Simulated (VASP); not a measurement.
Here is a VASP 6.6.1 calculation.

The input INCAR:

```
SYSTEM = H3CCl
  PREC = Accurate
  ENCUT = 520
  EDIFF = 1E-6
  ISMEAR = -1
  SIGMA = 0.05
  LREAL = Auto
  LASPH = .TRUE.
  NELM = 120
  ALGO = Normal
  ISIF = 2
  LWAVE = .FALSE.
  LCHARG = .FALSE.
  GGA = PE
  IVDW = 12
  NBANDS = 82
  GGA_COMPAT = .FALSE.
```

Contents of KPOINTS:

```
regular mesh
0
G
  1 1 1
  0 0 0
```

POSCAR

```
H3CCl
1.0
    9.0287150000      0.0000000000      0.0000000000
    0.0000000000      9.0287150000      0.0000000000
    0.0000000000      0.0000000000      9.0287150000
C Cl H
8 8 24
Direct
    0.3937991176      0.6474010975      0.7026138271
    0.5673454085      0.2705589887      0.4632995947
    0.0233809573      0.0230819114      0.0200471496
    0.5047119108      0.1262970423      0.1310485490
    0.9912595535      0.0362842331      0.4882200845
   -0.0190835573      0.5850001911      0.4663232808
    0.5485608971      0.6568819594      0.1615512285
    0.9409644673      0.4668438421      0.8960522068
    0.2323475711      0.7653580825      0.7258064963
    0.6391053433      0.3906425222      0.6165329175
   -0.0549801384      0.1513393656      0.1336624315
    0.4743199891      0.0278112666     -0.0295833903
    0.8700905943      0.0051059315      0.6442998810
   -0.0506052079      0.4722045164      0.3126580028
    0.4595449076      0.6641587424      0.3355848534
    1.1232163159      0.3894241872      0.8791284253
    0.4533092472      0.6868086987      0.6059112509
    0.4660131591      0.6588645228      0.7932801069
    0.3569721716      0.5320801465      0.6926013281
    0.4550813709      0.2373759721      0.4863815061
    0.5647536776      0.3473030215      0.3739070289
    0.6413869526      0.1799591636      0.4519912302
    0.1365421325      0.0591114018     -0.0169348573
    0.0304694522     -0.0709181761      0.0897912937
   -0.0428410909      0.0097134531     -0.0765446689
    0.4674197823      0.2382066551      0.1174031964
    0.4359645863      0.0720589807      0.2205407968
    0.6157133103      0.1282796057      0.1590148764
    0.9820223587      0.1555592352      0.4620591081
    1.0985837963      0.0026692614      0.5371196233
    0.9487396601     -0.0228382444      0.3902659459
   -0.1220550211      0.5824749148      0.5346164986
    0.0720257534      0.5383268826      0.5234299676
   -0.0152181124      0.6953038168      0.4329630518
    0.5037926217      0.5646207683      0.0905112189
    0.5353696512      0.7662884475      0.1017974319
    0.6625638311      0.6243302618      0.1925855451
    0.8790508948      0.4185866981      0.8115108296
    0.8951550691      0.4457334183      1.0074080309
    0.9501573590      0.5831062338      0.8886425145
```

Potentials or basis: VASP PAW PBE potentials, release 64 (C, Cl, H).

The run is started by

```sh
$ cat potpaw_PBE.64/C/POTCAR potpaw_PBE.64/Cl/POTCAR potpaw_PBE.64/H/POTCAR > POTCAR
$ mpirun -np 1 vasp_gam > vasp.out
```

Q: What does it give for the band gap on the k mesh?

A: 5.16 eV.

Q: What does it give for the pressure?

A: 1.1 GPa.

Q: Predict the dispersion energy per atom.

A: -0.043 eV.

Q: What does it give for the largest force?

A: 2.878 eV/Å.

Forces on the atoms (eV/Å):
```
C   -1.166  0.045 -0.930
C    0.055  1.493  1.379
C    1.940  0.149 -0.854
C   -2.516 -0.447  1.323
C   -0.220  0.457  0.619
C   -2.290 -0.971  0.947
C    0.337 -0.316 -0.933
C    0.978 -0.361  1.835
Cl   0.408 -0.245  0.081
Cl  -0.434 -0.936 -0.636
Cl  -1.006  1.806  1.084
Cl  -0.073 -0.639 -1.245
Cl  -0.442 -0.085 -0.199
Cl  -0.202 -0.547 -0.918
Cl  -0.617  0.042  0.138
Cl  -0.025  0.037  0.134
H   -0.030 -0.076 -0.323
H    0.717  0.229  1.489
H   -0.023  0.220 -0.092
H   -0.430 -0.226  0.498
H    0.202  0.375 -1.009
H    0.698 -0.747 -0.121
H   -0.668 -0.204  0.352
H    0.277 -1.500  0.114
H   -0.573 -0.413 -0.722
H   -0.376  0.768 -0.160
H    0.661  0.510 -0.524
H    2.280 -0.188  0.524
H    0.375 -0.286  0.174
H   -0.126  0.127 -0.946
H    0.385 -0.256  0.396
H    0.558 -0.362 -0.024
H    1.018  0.086  0.713
H    0.893  1.856 -0.626
H   -0.020  0.676  0.579
H    0.347 -0.941  0.562
H   -0.051  0.498 -0.580
H   -1.235 -0.656 -1.301
H    0.198 -0.403 -0.295
H    0.196  1.435 -0.501
```

Caveat: the k points lie up to 0.70 Å⁻¹ apart.

Time and hardware: the PBE+D3(BJ) single point behind this (40 atoms in its input) took 3 min of wall time on one MPI rank of Intel Xeon (Emerald Rapids). The host was shared with other jobs.
